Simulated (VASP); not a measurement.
Set up this calculation in VASP 6.6.1, as the native input.

| Quantity | Value |
| --- | --- |
| Task | single point |
| Functional | PBEsol |
| Potentials or basis | VASP PAW PBE potentials, release 64 (Fe) |
| Cutoff | 520 eV |
| k mesh | 24 × 24 × 24 |
| Occupations | gaussian, width 0.15 eV |
| Spin | collinear spin, ferromagnetic start |
| Starting moments | [2.64] μB |
| Dipole correction | no |
| Further INCAR settings | ALGO = Normal; EDIFF = 1e-07; NBANDS = 14 |

The structure of Fe lies in POSCAR:

```
Fe
1.0
   -1.3238800000      1.3238800000      1.3238800000
    1.3238800000     -1.3238800000      1.3238800000
    1.3238800000      1.3238800000     -1.3238800000
Fe
1
Direct
    0.0000000000      0.0000000000      0.0000000000
```

This cell differs from its parent crystal: strain -0.080 along x and y, -0.080 along z.

These files were run (other wordings do the same):

INCAR

```
SYSTEM = Fe
  PREC = Accurate
  ENCUT = 520
  EDIFF = 1E-7
  ISMEAR = 0
  SIGMA = 0.15
  LREAL = .False.
  LASPH = .True.
  NELM = 150
  ALGO = Normal
  ISIF = 2
  LWAVE = .False.
  LCHARG = .False.
  ISPIN = 2
  MAGMOM = 2.64
  LORBIT = 11
  LMAXMIX = 4
  GGA = PS
  NBANDS = 14
```

KPOINTS

```
regular mesh
0
Gamma
  24 24 24
  0 0 0
```

Potentials or basis: VASP PAW PBE potentials, release 64 (Fe).

The run is started by

```sh
$ cat potpaw_PBE.64/Fe/POTCAR > POTCAR
$ mpirun -np 1 vasp_std > vasp.out
```

Results of the run:

```json
{
  "Pressure": "48.9 GPa",
  "Net moment": "1.83 μB per cell",
  "Site moments": "Fe +1.79 μB",
  "Valence electrons inside the program's atomic spheres": "Fe 7.79"
}
```

Caveat: the cell differs from its parent crystal (strain -0.080 along x and y, -0.080 along z); the cell stands under pressure; the PAW data sets were made with another functional, which shifts forces and pressure a little.

Run time: 99 s on 1 thread of Intel(R) Xeon(R) Platinum 8259CL CPU @ 2.50GHz (Skylake/Cascade Lake), on a shared host, peak memory 0.19 GiB.
